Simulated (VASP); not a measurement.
# TmO4 (Pm-3m) in VASP: single point with PBE

Aim: the single point of TmO4 with PBE.

Everything below comes from runs of VASP 6.6.1. Logs are shortened: lines on timing, memory, paths and dates and some standing lists are left out, and cuts for length are marked.

## (1) The cell of the first run

It takes space group Pm-3m (No. 221, cubic). Conventional cell: a = 3.903 Å, b = 3.903 Å, c = 3.903 Å, α = 90.00°, β = 90.00°, γ = 90.00°. Within 2.6 Å of Tm (site symmetry m-3m) lie 6 O at 1.95 Å. Within 2.6 Å of O (site symmetry 4/mmm) lie 2 Tm at 1.95 Å. O (site symmetry m-3m) has 12 O at 2.76 Å and 8 Tm at 3.38 Å within 3.6 Å.

## (2) Single point, PBE

File INCAR:

```
SYSTEM = TmO4
ALGO = Normal
EDIFF = 1E-6
ENCUT = 520
GGA = PE
ISIF = 2
ISMEAR = 0
LASPH = .True.
LCHARG = .True.
LELF = .True.
LREAL = .False.
LVHAR = .True.
LWAVE = .False.
NBANDS = 32
NELM = 60
PREC = Accurate
SIGMA = 0.1
```

File KPOINTS:

```
k-points
0
Gamma
  4 4 4
  0 0 0
```

File POSCAR:

```
TmO4
1.0
    3.9028453400      0.0000000000      0.0000000000
    0.0000000000      3.9028453400      0.0000000000
    0.0000000000      0.0000000000      3.9028453400
Tm O
1 4
Direct
    0.0000000000      0.0000000000      0.0000000000
    0.5000000000      0.0000000000      0.0000000000
    0.0000000000      0.5000000000      0.0000000000
    0.0000000000      0.0000000000      0.5000000000
    0.5000000000      0.5000000000      0.5000000000
```

Potentials or basis: VASP PAW PBE potentials, release 64 (Tm, O).

The run is started by

```bash
> cat potpaw_PBE.64/Tm/POTCAR potpaw_PBE.64/O/POTCAR > POTCAR
> mpirun -np 1 vasp_std > vasp.out
```

OUTCAR:

```text
SYSTEM = TmO4
   EDIFF = 1E-6
   ENCUT = 520
   GGA = PE
   ISIF = 2
   ISMEAR = 0
   LASPH = .True.
   LREAL = .False.
   NELM = 60
   PREC = Accurate

 ion  position               nearest neighbor table
   1  0.000  0.000  0.000-   2 1.95   3 1.95   4 1.95   4 1.95   3 1.95   2 1.95
   2  0.500  0.000  0.000-   1 1.95   1 1.95
   3  0.000  0.500  0.000-   1 1.95   1 1.95
   4  0.000  0.000  0.500-   1 1.95   1 1.95
   5  0.500  0.500  0.500-

  LATTYP: Found a simple cubic cell.
 ALAT       =     3.9028453400

  Lattice vectors:

 A1 = (   3.9028453400,   0.0000000000,   0.0000000000)
 A2 = (   0.0000000000,   3.9028453400,   0.0000000000)
 A3 = (   0.0000000000,   0.0000000000,   3.9028453400)

Analysis of symmetry for initial positions (statically):
=====================================================================
 Subroutine PRICEL returns:
 Original cell was already a primitive cell.

 Routine SETGRP: Setting up the symmetry group for a
 simple cubic supercell.

 Subroutine GETGRP returns: Found 48 space group operations
 (whereof 48 operations were pure point group operations)
 out of a pool of 48 trial point group operations.

The static configuration has the point symmetry O_h .

Analysis of symmetry for dynamics (positions and initial velocities):
=====================================================================
 Subroutine PRICEL returns:
 Original cell was already a primitive cell.

 Routine SETGRP: Setting up the symmetry group for a
 simple cubic supercell.

 Subroutine GETGRP returns: Found 48 space group operations
 (whereof 48 operations were pure point group operations)
 out of a pool of 48 trial point group operations.

The dynamic configuration has the point symmetry O_h .

 Subroutine INISYM returns: Found 48 space group operations
 (whereof 48 operations are pure point group operations),
 and found     1 'primitive' translations

----------------------------------------------------------------------------------------

                                     Primitive cell

  volume of cell :      59.4489

  direct lattice vectors                    reciprocal lattice vectors
     3.902845340  0.000000000  0.000000000     0.256223322  0.000000000  0.000000000
     0.000000000  3.902845340  0.000000000     0.000000000  0.256223322  0.000000000
     0.000000000  0.000000000  3.902845340     0.000000000  0.000000000  0.256223322
[... 75 lines left out ...]
   EDIFF  = 0.1E-05   stopping-criterion for ELM
   LREAL  =      F    real-space projection
   EDIFFG = 0.1E-04   stopping-criterion for IOM
   NSW    =      0    number of steps for IOM
   IBRION =     -1    ionic relax: 0-MD 1-quasi-New 2-CG
   NFREE  =      0    steps in history (QN), initial steepest desc. (CG)
   ISIF   =      2    stress and relaxation
   ISYM   =      2    0-nonsym 1-usesym 2-fastsym
   POTIM  = 0.5000    time-step for ionic-motion
   TEBEG  =    0.0;   TEEND  =   0.0 temperature during run
   PSTRESS=    0.0 pullay stress
   NELECT =      47.0000    total number of electrons
   NUPDOWN=      -1.0000    fix difference up-down
   EMIN   =  10.00;   EMAX   =-10.00  energy-range for DOS
   EFERMI =   0.00;   METHOD = LEGACY
   ISMEAR =     0;   SIGMA  =   0.10  broadening in eV -4-tet -1-fermi 0-gaus
   EFERMI_NEDOS =   21; number of points for ismear=-14 and -15
   IALGO  =     38    algorithm
   IMIX   =      4    mixing-type and parameters
     AMIX     =   0.40;   BMIX     =  1.00
     AMIX_MAG =   1.60;   BMIX_MAG =  1.00
  volume/ion in A,a.u.               =      11.89        80.24
  Fermi-wavevector in a.u.,A,eV,Ry     =   1.513768  2.860608 31.177680  2.291495
  Thomas-Fermi vector in A             =   2.623515
   LORBIT       =      0    0 simple, 1 ext, 2 COOP (PROOUT), +10 PAW based schemes
   GGA     = PE    functional components
   LHFCALC =     F    Hartree Fock is set to
   AEXX    =    0.0000 exact exchange contribution
   IVDW    =     0    specifies the selected vdW correction
   LEPSILON=     F    determine dielectric tensor
   LRPA    =     F    only Hartree local field effects (RPA)
 non-spin polarized calculation
 Gauss-broadening in eV      SIGMA  =   0.10
  energy-cutoff  :      520.00
  volume of cell :       59.45
 maximum number of plane-waves:      1628
 NGX is ok and might be reduce to    30
   NGX = 15   NGY = 15   NGZ = 15

 number of electron      47.0000005 magnetization

 Free energy of the ion-electron system (eV)
  ---------------------------------------------------
  ext. energy  EPLUGINS =         0.00000000
  ---------------------------------------------------
  free energy    TOTEN  =       -22.67894960 eV

  energy without entropy =      -22.58739487  energy(sigma->0) =      -22.63317223

 E-fermi :  -0.4759     XC(G=0): -10.8148

 val. band max:       -0.4766208717   @ k =   0.5000   0.0000   0.0000
 cond. band min:      -0.4481818355   @ k =   0.2500   0.2500   0.2500
 fundamental gap:      0.0284390361
 Fermi energy:        -0.4759177054

 k-point     1 :       0.0000    0.0000    0.0000
  band No.  band energies     occupation
      1     -48.7175      2.00000
      2     -22.2349      2.00000
      3     -22.2349      2.00000
      4     -22.2349      2.00000
      5     -17.9337      2.00000
      6     -17.4276      2.00000
[... 339 lines left out ...]
     31      13.7417      0.00000
     32      14.4944      0.00000

------------------------ aborting loop because EDIFF is reached ----------------------------------------

  FORCE on cell =-STRESS in cart. coord.  units (eV):
  Direction    XX          YY          ZZ          XY          YZ          ZX
  --------------------------------------------------------------------------------------
  -------------------------------------------------------------------------------------
  Total       10.7837414     10.7837414     10.7837414     -0.0000000     -0.0000000      0.0000000
  in kB      290.6270417    290.6270417    290.6270417     -0.0000000     -0.0000000      0.0000000
  external PRESSURE =     290.6270417 kB  Pullay stress =       0.0000000 kB

 VOLUME and BASIS-vectors are now :
 -----------------------------------------------------------------------------
  energy-cutoff  :      520.00
  volume of cell :       59.45
      direct lattice vectors                 reciprocal lattice vectors
     3.902845340  0.000000000  0.000000000     0.256223322  0.000000000  0.000000000
     0.000000000  3.902845340  0.000000000     0.000000000  0.256223322  0.000000000
     0.000000000  0.000000000  3.902845340     0.000000000  0.000000000  0.256223322

 POSITION                                       TOTAL-FORCE (eV/Angst)
 -----------------------------------------------------------------------------------
      0.00000      0.00000      0.00000         0.000000      0.000000      0.000000
      1.95142      0.00000      0.00000         0.000000      0.000000      0.000000
      0.00000      1.95142      0.00000         0.000000      0.000000      0.000000
      0.00000      0.00000      1.95142         0.000000      0.000000      0.000000
      1.95142      1.95142      1.95142         0.000000      0.000000      0.000000
 -----------------------------------------------------------------------------------
    total drift:                                0.000000     -0.000000      0.000000

  FREE ENERGIE OF THE ION-ELECTRON SYSTEM (eV)
  ---------------------------------------------------
  free  energy   TOTEN  =       -22.6789495976 eV

  energy  without entropy=      -22.5873948723  energy(sigma->0) =      -22.63317223
```

stdout:

```text
POSCAR found type information on POSCAR TmO
 POSCAR found :  2 types and       5 ions
 scaLAPACK will be used
 LDA part: xc-table for (Slater+PW92), standard interpolation
 POSCAR, INCAR and KPOINTS ok, starting setup
 FFT: planning ... GRIDC
 FFT: planning ... GRID_SOFT
 FFT: planning ... GRID
 WAVECAR not read
 entering main loop
```

Run time: 47 s. Hardware: 1 thread of Intel Xeon Platinum 8559C (Emerald Rapids), shared host; peak memory 0.18 GiB.

Results:

```
Free energy : -22.6789 eV
Pressure    : 29.1 GPa
```

Levels at points of the mesh, in eV from the Fermi level:
```csv
k point,band 21,band 22,band 23,band 24,band 25,band 26,band 27,band 28
"(0.00, 0.00, 0.00)",0.09,0.33,0.33,0.33,1.36,1.36,1.36,7.47
"(0.50, 0.00, 0.00)",-0.32,-0.29,-0.10,-0.10,0.00,1.28,1.28,7.67
"(0.50, 0.50, 0.00)",-0.65,-0.65,-0.44,-0.13,0.47,0.47,1.16,10.06
"(0.50, 0.50, 0.50)",-0.60,-0.12,-0.12,-0.12,0.13,0.13,0.13,12.12
```

Caveat: the k points lie up to 0.40 Å⁻¹ apart; spin-orbit coupling is left out, which moves the levels of the heavy elements; an odd number of electrons without spin polarisation forces a metal; a magnetic or distorted state may lie lower; the run has no spin polarisation; without U or exact exchange the f levels are misplaced, which can close gaps and shift moments and volumes. With open d or f shells a metallic result of PBE can be an artefact of self-interaction; +U or a hybrid may open a gap.
